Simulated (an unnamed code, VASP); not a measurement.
One calculation of Tl, two programs

```
Tl
1.0
     3.40140    0.00000    0.00000
    -1.70070    2.94570    0.00000
     0.00000    0.00000    5.44300
Tl
2
Direct
  0.33333 0.66667 0.25000
  0.66667 0.33333 0.75000
```

Alike in both runs: task single point; functional LDA; k mesh 9 × 9 × 5; occupations fermi-dirac, width 0.1 eV; no spin polarisation.

|  | VASP | unnamed code |
| --- | --- | --- |
| version | VASP 6.6.1 | unnamed code |
| potentials or method | VASP PAW LDA potentials, release 64 (Tl_d), cutoff 520 eV | plane waves (420 eV) with PAW, scalar-relativistic |
| valence electrons in the cell | 26 | 26 |

|  | VASP | unnamed code | unnamed code less VASP |
| --- | --- | --- | --- |
| pressure (GPa) | 0.3 | 0.2 | -0.10 |
| traceless stress, the component that is largest in VASP (GPa) | 1.09 | 1.05 | -0.033 |

LDA's correlation is that of Perdew and Zunger in VASP and of Perdew and Wang (1992) in the unnamed code.

Spin-orbit coupling is off throughout.

Run times:

|  | VASP | unnamed code |
| --- | --- | --- |
| wall time | not given | 0.92 s |
| run on | 1 core | 2 threads |
| processor | Intel Xeon Platinum 8259CL (Skylake/Cascade Lake) | Arm Neoverse V1 |
| launch command | `mpirun -np 1 vasp_std > vasp.out` | `dft run input.yaml --threads 2 --pin off --max-ram 5120MiB --backend cpu --events-out ev --progress --plain --runs-dir out` |

Each run was timed once on a shared host, so it is rough. A time includes anything else that the run computed. The unnamed code was a development build.
